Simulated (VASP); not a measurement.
A run of VASP 6.6.1 is set up as follows.

Contents of INCAR:

```
PREC     = Accurate       # precision mode
ENCUT    = 500            # plane-wave cutoff, eV
EDIFF    = 1E-6           # SCF threshold, eV
ISMEAR   = -1             # smearing method
SIGMA    = 0.05           # smearing width, eV
LREAL    = F              # projectors in reciprocal space
LASPH    = T              # aspherical terms in the spheres
NELM     = 120            # most SCF steps
ALGO     = Normal         # electronic algorithm
ISIF     = 2              # what is computed and relaxed
LWAVE    = F              # write WAVECAR
LCHARG   = F              # write CHGCAR
GGA      = PE             # functional
NBANDS   = 15             # bands
GGA_COMPAT= F
```

File KPOINTS:

```
Automatic mesh
0
Gamma
  6 6 6
```

The input POSCAR:

```
PtSe
1.0
    0.0000000000      3.0374472300      3.0374472300
    3.0374472300      0.0000000000      3.0374472300
    3.0374472300      3.0374472300      0.0000000000
Pt Se
1 1
Direct
    0.0000000000      0.0000000000      0.0000000000
    0.2500000000      0.2500000000      0.2500000000
```

Potentials or basis: VASP PAW PBE potentials, release 64 (Pt, Se).

The run is started by

```sh
$ cat potpaw_PBE.64/Pt/POTCAR potpaw_PBE.64/Se/POTCAR > POTCAR
$ mpirun -np 1 vasp_std > vasp.out
```

(1) Estimate the pressure.

(2) What does it give for the band gap on the k mesh?

Answers

(1) -11.2 GPa.

(2) zero (bands 8 and 9 overlap by 2.58 eV).

Caveat: the cell stands under tension; spin-orbit coupling is left out, which moves the levels of the heavy elements.

Run time: the PBE single point behind this (2 atoms in its input) took 8.4 s on one MPI rank of Intel Xeon 8481C. The host was shared, so the time is rough.
